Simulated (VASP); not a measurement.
# Al2O3 (P1) in VASP: notebook

Runs on Al2O3. Level: LDA. Tasks: single point.

All numbers are computed with VASP 6.6.1; they aren't measurements. Logs are shortened: lines on timing, memory, paths and dates and some standing lists are left out, and cuts for length are marked.

## Step 1: The cell of the first run

The typed cell holds 5 atoms: a = 2.849 Å, b = 2.856 Å, c = 9.254 Å, α = 89.97°, β = 90.04°, γ = 120.10°.

## Step 2: Single point, LDA

INCAR reads:

```
ALGO     = Normal         # electronic algorithm
EDIFF    = 1E-6           # SCF threshold, eV
ENCUT    = 520            # plane-wave cutoff, eV
ISIF     = 2              # what is computed and relaxed
ISMEAR   = 0              # smearing method
LASPH    = T              # aspherical terms in the spheres
LCHARG   = F              # write CHGCAR
LREAL    = F              # projectors in reciprocal space
LWAVE    = F              # write WAVECAR
NBANDS   = 20             # bands
NELM     = 80             # most SCF steps
PREC     = Accurate       # precision mode
SIGMA    = 0.01           # smearing width, eV
```

KPOINTS reads:

```
k-points
0
Gamma
  3 3 1
```

POSCAR reads:

```
Al2O3
1.0
    2.8488176254     -0.0046141126     -0.0009371743
   -1.4283919663      2.4728512348      0.0007356786
   -0.0030337017      0.0009952283      9.2535274272
Al O
2 3
Direct
    0.0180774488      0.0229603573      0.1471613361
    0.0019273638     -0.0051176897      0.8519950502
    0.3489839706      0.6877399864      0.2184625241
    0.6683095662      0.3419779877     -0.0007661508
    0.3342313499      0.6628377333      0.7813213327
```

Potentials or basis: VASP PAW LDA potentials, release 64 (Al, O).

Launch:

```
> cat potpaw_LDA.64/Al/POTCAR potpaw_LDA.64/O/POTCAR > POTCAR
> mpirun -np 1 vasp_std > vasp.out
```

OUTCAR:

```text
EDIFF = 1E-6
   ENCUT = 520
   ISIF = 2
   ISMEAR = 0
   LASPH = T
   LREAL = F
   NELM = 80
   PREC = Accurate

 ion  position               nearest neighbor table
   1  0.018  0.023  0.147-   3 1.77   3 1.77   3 1.78   4 2.11   4 2.15   4 2.17   2 2.73
   2  0.002  0.995  0.852-   5 1.77   5 1.77   5 1.77   4 2.11   4 2.13   4 2.17   1 2.73
   3  0.349  0.688  0.218-   1 1.77   1 1.77   1 1.78
   4  0.668  0.342  0.999-   1 2.11   2 2.11   2 2.13   1 2.15   2 2.17   1 2.17
   5  0.334  0.663  0.781-   2 1.77   2 1.77   2 1.77

  LATTYP: Found a triclinic cell.
 ALAT       =     2.8488215162
 B/A-ratio  =     0.9996314867
 C/A-ratio  =     3.2481950608
 COS(alpha) =     0.0001410612
 COS(beta)  =     0.0006569856
 COS(gamma) =     0.4973804940

  Lattice vectors:

 A1 = (  -2.8488176254,   0.0046141126,   0.0009371743)
 A2 = (  -1.4204256591,  -2.4682371222,   0.0002014957)
 A3 = (  -0.0030337017,   0.0009952283,   9.2535274272)

Analysis of symmetry for initial positions (statically):
=====================================================================
 Subroutine PRICEL returns:
 Original cell was already a primitive cell.

 Routine SETGRP: Setting up the symmetry group for a
 triclinic supercell.

 Subroutine GETGRP returns: Found  1 space group operations
 (whereof  1 operations were pure point group operations)
 out of a pool of  2 trial point group operations.

The static configuration has the point symmetry C_1 .

Analysis of symmetry for dynamics (positions and initial velocities):
=====================================================================
 Subroutine PRICEL returns:
 Original cell was already a primitive cell.

 Routine SETGRP: Setting up the symmetry group for a
 triclinic supercell.

 Subroutine GETGRP returns: Found  1 space group operations
 (whereof  1 operations were pure point group operations)
 out of a pool of  2 trial point group operations.

The dynamic configuration has the point symmetry C_1 .

 Subroutine INISYM returns: Found  1 space group operations
 (whereof  1 operations are pure point group operations),
 and found     1 'primitive' translations

----------------------------------------------------------------------------------------

                                     Primitive cell

  volume of cell :      65.1273

  direct lattice vectors                    reciprocal lattice vectors
     2.848817625 -0.004614113 -0.000937174     0.351351563  0.202951021  0.000093360
    -1.428391966  2.472851235  0.000735679     0.000655575  0.404770184 -0.000043319
    -0.003033702  0.000995228  9.253527427     0.000035532 -0.000011626  0.108066910

  length of vectors
     2.848821516  2.855748130  9.253527978     0.405754909  0.404770718  0.108066917

  position of ions in fractional coordinates (direct lattice)
     0.018077449  0.022960357  0.147161336
     0.001927364  0.994882310  0.851995050
     0.348983971  0.687739986  0.218462524
     0.668309566  0.341977988  0.999233849
     0.334231350  0.662837733  0.781321333

  ion indices of the primitive-cell ions
   primitive index   ion index
                 1           1
                 2           2
                 3           3
                 4           4
                 5           5

----------------------------------------------------------------------------------------

 KPOINTS: k-points

Automatic generation of k-mesh.
 Grid dimensions read from file:
 generate k-points for:    3    3    1

 Generating k-lattice:

  Cartesian coordinates                     Fractional coordinates (reciprocal lattice)
     0.117117188  0.067650340  0.000031120     0.333333333 -0.000000000 -0.000000000
     0.000218525  0.134923395 -0.000014440    -0.000000000  0.333333333  0.000000000
     0.000035532 -0.000011626  0.108066910     0.000000000  0.000000000  1.000000000

  Length of vectors
     0.135251636  0.134923573  0.108066917

  Shift w.r.t. Gamma in fractional coordinates (k-lattice)
     0.000000000  0.000000000  0.000000000

 Subroutine IBZKPT returns following result:
 ===========================================

 Found      5 irreducible k-points:

 Following reciprocal coordinates:
            Coordinates               Weight
  0.000000  0.000000  0.000000      1.000000
  0.333333  0.000000  0.000000      2.000000
 -0.000000  0.333333  0.000000      2.000000
  0.333333  0.333333 -0.000000      2.000000
 -0.333333  0.333333  0.000000      2.000000
   k-points           NKPTS =      5   k-points in BZ     NKDIM =      5   number of bands    NBANDS=     20
   number of dos      NEDOS =    301   number of ions     NIONS =      5
   total plane-waves  NPLWV =  40320
   dimension x,y,z NGX =    24 NGY =   24 NGZ =   70
   dimension x,y,z NGXF=    48 NGYF=   48 NGZF=  140
   ions per type =               2   3
   NGX,Y,Z   is equivalent  to a cutoff of  14.01, 13.97, 12.58 a.u.
   NGXF,Y,Z  is equivalent  to a cutoff of  28.01, 27.94, 25.15 a.u.
 SYSTEM =  unknown system
   PREC   = accura    normal or accurate (medium, high low for compatibility)
   ISTART =      0    job   : 0-new  1-cont  2-samecut
   ICHARG =      2    charge: 1-file 2-atom 10-const
   ISPIN  =      1    spin polarized calculation?
   LNONCOLLINEAR =      F non collinear calculations
   LSORBIT =      F    spin-orbit coupling
   LASPH  =      T    aspherical Exc in radial PAW
   ENCUT  =  520.0 eV  38.22 Ry    6.18 a.u.   5.30  5.31 17.21*2*pi/ulx,y,z
   NELM   =     80;   NELMIN=  2; NELMDL= -5     # of ELM steps
   EDIFF  = 0.1E-05   stopping-criterion for ELM
   LREAL  =      F    real-space projection
   EDIFFG = 0.1E-04   stopping-criterion for IOM
   NSW    =      0    number of steps for IOM
   IBRION =     -1    ionic relax: 0-MD 1-quasi-New 2-CG
   NFREE  =      0    steps in history (QN), initial steepest desc. (CG)
   ISIF   =      2    stress and relaxation
   ISYM   =      2    0-nonsym 1-usesym 2-fastsym
   POTIM  = 0.5000    time-step for ionic-motion
   TEBEG  =    0.0;   TEEND  =   0.0 temperature during run
   PSTRESS=    0.0 pullay stress
   NELECT =      24.0000    total number of electrons
   NUPDOWN=      -1.0000    fix difference up-down
   EMIN   =  10.00;   EMAX   =-10.00  energy-range for DOS
   EFERMI =   0.00;   METHOD = LEGACY
   ISMEAR =     0;   SIGMA  =   0.01  broadening in eV -4-tet -1-fermi 0-gaus
   EFERMI_NEDOS =   21; number of points for ismear=-14 and -15
   IALGO  =     38    algorithm
   IMIX   =      4    mixing-type and parameters
     AMIX     =   0.40;   BMIX     =  1.00
     AMIX_MAG =   1.60;   BMIX_MAG =  1.00
  volume/ion in A,a.u.               =      13.03        87.90
  Fermi-wavevector in a.u.,A,eV,Ry     =   1.173701  2.217973 18.743030  1.377574
  Thomas-Fermi vector in A             =   2.310110
   LORBIT       =      0    0 simple, 1 ext, 2 COOP (PROOUT), +10 PAW based schemes
   GGA     = CA    functional components
   LHFCALC =     F    Hartree Fock is set to
   AEXX    =    0.0000 exact exchange contribution
   IVDW    =     0    specifies the selected vdW correction
   LEPSILON=     F    determine dielectric tensor
   LRPA    =     F    only Hartree local field effects (RPA)
 non-spin polarized calculation
 Gauss-broadening in eV      SIGMA  =   0.01
  energy-cutoff  :      520.00
  volume of cell :       65.13
 maximum number of plane-waves:      1767
 NGX is ok and might be reduce to    24
   NGX = 11   NGY = 11   NGZ = 35

 number of electron      24.0000004 magnetization

 Free energy of the ion-electron system (eV)
  ---------------------------------------------------
  ext. energy  EPLUGINS =         0.00000000
  ---------------------------------------------------
  free energy    TOTEN  =       -39.99761228 eV

  energy without entropy =      -39.99761228  energy(sigma->0) =      -39.99761228

 E-fermi :   0.8779     XC(G=0):  -8.9768

 val. band max:        0.8208713960   @ k =   0.3333   0.3333  -0.0000
 cond. band min:       5.8674585003   @ k =   0.0000   0.0000   0.0000
 fundamental gap:      5.0465871044
 Fermi energy:         0.8779489893

 k-point     1 :       0.0000    0.0000    0.0000
  band No.  band energies     occupation
      1     -18.0222      2.00000
      2     -16.7713      2.00000
      3     -15.4682      2.00000
      4      -4.3301      2.00000
      5      -1.3226      2.00000
      6      -0.8102      2.00000
[... 12 lines left out ...]
     19      15.5301      0.00000
     20      15.7532      0.00000

 k-point     2 :       0.3333    0.0000    0.0000
  band No.  band energies     occupation
      1     -16.7468      2.00000
      2     -15.8957      2.00000
      3     -15.1780      2.00000
      4      -4.6260      2.00000
      5      -4.5525      2.00000
      6      -3.0278      2.00000
[... 12 lines left out ...]
     19      13.7690      0.00000
     20      14.7417      0.00000

 k-point     3 :      -0.0000    0.3333    0.0000
  band No.  band energies     occupation
      1     -16.7507      2.00000
      2     -15.9012      2.00000
      3     -15.1914      2.00000
      4      -4.6477      2.00000
      5      -4.5293      2.00000
      6      -3.0484      2.00000
[... 12 lines left out ...]
     19      13.7506      0.00000
     20      14.7161      0.00000

 k-point     4 :       0.3333    0.3333   -0.0000
  band No.  band energies     occupation
      1     -15.5833      2.00000
      2     -15.4400      2.00000
      3     -15.3918      2.00000
      4      -5.0050      2.00000
      5      -4.5476      2.00000
      6      -3.6292      2.00000
[... 12 lines left out ...]
     19      13.9374      0.00000
     20      14.1356      0.00000

 k-point     5 :      -0.3333    0.3333    0.0000
  band No.  band energies     occupation
      1     -16.7477      2.00000
      2     -15.9017      2.00000
      3     -15.2012      2.00000
      4      -4.6603      2.00000
      5      -4.4952      2.00000
      6      -3.0604      2.00000
[... 12 lines left out ...]
     19      13.7284      0.00000
     20      14.7130      0.00000

------------------------ aborting loop because EDIFF is reached ----------------------------------------

  FORCE on cell =-STRESS in cart. coord.  units (eV):
  Direction    XX          YY          ZZ          XY          YZ          ZX
  --------------------------------------------------------------------------------------
  -------------------------------------------------------------------------------------
  Total        0.0870950     -0.0152554      0.2070321     -0.1567998      0.0180748      0.0033801
  in kB        2.1425957     -0.3752939      5.0931324     -3.8573824      0.4446535      0.0831523
  external PRESSURE =       2.2868114 kB  Pullay stress =       0.0000000 kB

 VOLUME and BASIS-vectors are now :
 -----------------------------------------------------------------------------
  energy-cutoff  :      520.00
  volume of cell :       65.13
      direct lattice vectors                 reciprocal lattice vectors
     2.848817625 -0.004614113 -0.000937174     0.351351563  0.202951021  0.000093360
    -1.428391966  2.472851235  0.000735679     0.000655575  0.404770184 -0.000043319
    -0.003033702  0.000995228  9.253527427     0.000035532 -0.000011626  0.108066910

 POSITION                                       TOTAL-FORCE (eV/Angst)
 -----------------------------------------------------------------------------------
      0.01826      0.05684      1.36176        -0.028299     -0.007418      0.079941
     -1.41818      2.46103      7.88469        -0.027233      0.026075     -0.043045
      0.01117      1.69929      2.02173         0.010748      0.014226     -0.027271
      1.41238      0.84357      9.24606         0.036797     -0.016060      0.073422
      0.00300      1.63833      7.23015         0.007986     -0.016823     -0.083048
 -----------------------------------------------------------------------------------
    total drift:                                0.000061      0.000267     -0.000069

  FREE ENERGIE OF THE ION-ELECTRON SYSTEM (eV)
  ---------------------------------------------------
  free  energy   TOTEN  =       -39.9976122762 eV

  energy  without entropy=      -39.9976122762  energy(sigma->0) =      -39.99761228
```

It took 4.6 s on 1 thread of Intel Xeon 6975P-C (Granite Rapids), shared host; peak memory 0.15 GiB.

What came out:

- Free energy: -39.9976 eV
- Pressure: 0.2 GPa
- Largest force: 0.085 eV/Å
- Band gap on the k mesh: 5.05 eV, indirect (least direct gap 5.32 eV)

Forces on the atoms (eV/Å):
```
Al  -0.028 -0.007  0.080
Al  -0.027  0.026 -0.043
O    0.011  0.014 -0.027
O    0.037 -0.016  0.073
O    0.008 -0.017 -0.083
```

Caveat: the k points lie up to 0.85 Å⁻¹ apart.

[end of part 1 of 2]
